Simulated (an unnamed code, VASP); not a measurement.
# Two plane-wave programs on BN

```
B N
1.0
     2.52848    0.00000    0.00000
    -1.26424    2.18973    0.00000
     0.00000    0.00000    6.13941
B N
2 2
Direct
  0.33333 0.66667 0.25000
  0.66667 0.33333 0.75000
  0.33333 0.66667 0.75000
  0.66667 0.33333 0.25000
```

Alike in both runs: task single point; functional LDA; k mesh 12 × 12 × 4; occupations gaussian, width 0.05 eV; no spin polarisation.

|  | VASP | unnamed code |
| --- | --- | --- |
| version | VASP 6.6.1 | unnamed code |
| potentials or method | VASP PAW LDA potentials, release 64 (B, N), cutoff 520 eV | scalar-relativistic, plane waves, PAW |
| valence electrons in the cell | 16 | 16 |

```tsv
	VASP	unnamed code	unnamed code less VASP
gap on the k mesh at the Fermi level (eV)	3.87	3.88	+0.011
least direct gap on the mesh (eV)	4.17	4.18	+0.011
pressure (GPa)	-10.5	-11.1	-0.61
traceless stress, the component that is largest in VASP (GPa)	12.34	13.13	+0.786
```

LDA's correlation is that of Perdew and Zunger in VASP and of Perdew and Wang (1992) in the unnamed code.

Time and hardware:

- unnamed code: 1 s of wall time on 1 thread of an Intel Xeon 6975P-C (Granite Rapids), started by `dft run input.yaml --threads 1 --pin off --max-ram 2048MiB --backend cpu --events-out ev --progress --plain --runs-dir out`.

Each time is that of a single run on a shared host, so it is rough. A run may also have computed things that aren't shown. The unnamed code was a development build.
